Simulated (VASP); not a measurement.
CoO:

```
CELL_PARAMETERS angstrom
0.00000 4.26300 4.26300
2.13150 0.00000 2.13150
2.13150 2.13150 0.00000
ATOMIC_POSITIONS crystal
Co 0.00000 0.00000 0.00000
Co 0.50000 0.00000 0.00000
O 0.25000 0.50000 0.50000
O 0.75000 0.50000 0.50000
```

Base run:

```yaml
Program: VASP 6.6.1
Functional: PBE
Potentials_or_basis: VASP PAW PBE potentials, release 64 (Co, O)
Cutoff: 520 eV
k_mesh: 5 × 10 × 10
Occupations: fermi-dirac, width 0.05 eV
Spin: no spin polarisation
```

Its results: band gap on the k mesh zero (bands 15 and 16 overlap by 0.55 eV); pressure -19.5 GPa.

Problem. After a change of settings the same cell gave: band gap on the k mesh zero (bands 15 and 16 overlap by 1.09 eV); pressure -25.5 GPa. Which change was it?
A. spin from no spin polarisation to collinear spin, antiferromagnetic start; further incar settings from ALGO = Normal; EDIFF = 1e-07; NBANDS = 23 to ALGO = Normal; EDIFF = 1e-06; NBANDS = 27
B. further incar settings from ALGO = Normal; EDIFF = 1e-07; NBANDS = 23 to ALGO = Normal; EDIFF = 1e-06; NBANDS = 23; hubbard terms from none to Co d U = 3.3 eV
C. functional from PBE to r2SCAN; further incar settings from ALGO = Normal; EDIFF = 1e-07; NBANDS = 23 to ALGO = Normal; EDIFF = 1e-06; NBANDS = 23

Solution. C.

Caveats: the cell stands under tension; the run has no spin polarisation; semilocal functionals often make such compounds metallic where correlation or magnetic order opens a gap, which also shifts bond lengths; the PAW data sets were made with another functional, which shifts forces and pressure a little (at least some runs).

Wall-clock times with 4 atoms in the input: PBE+U single point, 77 s; PBE single point (3 runs), 81 s to 3.4 min each; r2SCAN single point, 3.9 min. They ran on one MPI rank of Intel Xeon 8259CL. Launch command: `mpirun -np 1 vasp_std > vasp.out`. The times give a sense of scale, and aren't a controlled comparison. The hosts were shared, so the times are rough.
